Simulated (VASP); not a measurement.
A run of VASP 6.6.1:

File INCAR:

```
SYSTEM = Co3Ni5BRu15
PREC = Accurate
ENCUT = 420
EDIFF = 1E-6
ISMEAR = -1
SIGMA = 0.2887
LREAL = Auto
LASPH = .True.
NELM = 120
ALGO = Normal
ISIF = 2
LWAVE = .False.
LCHARG = .True.
GGA = PE
LELF = .True.
LVHAR = .True.
NBANDS = 163
ISYM = -1
GGA_COMPAT = .False.
```

KPOINTS

```
explicit points
1
Reciprocal
  0.25000000   0.25000000   0.25000000 1
```

POSCAR

```
Co3Ni5BRu15
1.0
    6.6433420000      0.4249620000      0.2441070000
    0.4249620000      7.1034400000     -0.0231330000
    0.2441070000     -0.0231330000      6.5337520000
Ru Ni Co B
15 5 3 1
Direct
    0.4185341832      0.3290715597      0.0728916997
    0.6354928749      0.3405377180      0.3349142116
    0.8573097406      0.6578263947      0.2485794057
    0.7053219955      0.2471111455      0.8119673636
    0.6520092326      0.0387367641      0.1731045316
    0.2797864675      0.1053897378      0.3668480447
    0.8115684635      0.9066496875      0.8154763120
    0.1547162682      0.1483968597      0.7883423706
    0.8757351796      0.1441896712      0.4668590807
    0.9407402415      0.3040769874      0.1450088609
    0.9425846841      0.5522053901      0.8448765193
    0.5951930289      0.6109460380      0.9552995323
    0.6644882635      0.5477481810      0.5916915460
    0.5087633048      0.0456870082      0.6416371778
    0.3367095861      0.3997446035      0.6420086231
    0.2800364932      0.8002542471      0.7482340030
   -0.0327037233      0.4254621152      0.4983256822
    1.0019949644      0.9580510618      0.1658677297
    0.2471589796      0.6738893946      0.0408099123
    0.0717935853      0.8329824675      0.4805915601
    0.3777080917      0.9792992043     -0.0033836700
    0.2363457256      0.4860712341      0.3162494750
    0.4182227743      0.7680311256      0.2830071844
    0.7847265055      0.8662583491      0.4737453949
```

Potentials or basis: VASP PAW PBE potentials, release 64 (Ru_pv, Ni, Co, B).

Launch:

```console
$ cat potpaw_PBE.64/Ru_pv/POTCAR potpaw_PBE.64/Ni/POTCAR potpaw_PBE.64/Co/POTCAR potpaw_PBE.64/B/POTCAR > POTCAR
$ mpirun -np 1 vasp_std > vasp.out
```

Hardware: 1 thread of Intel Xeon 8259CL (shared host).

Estimate the wall time of this run.

It took 9.7 min on 1 thread of Intel Xeon 8259CL, with other jobs on the host, peak memory 0.36 GiB. Counts: scf iterations 34, k points 1.
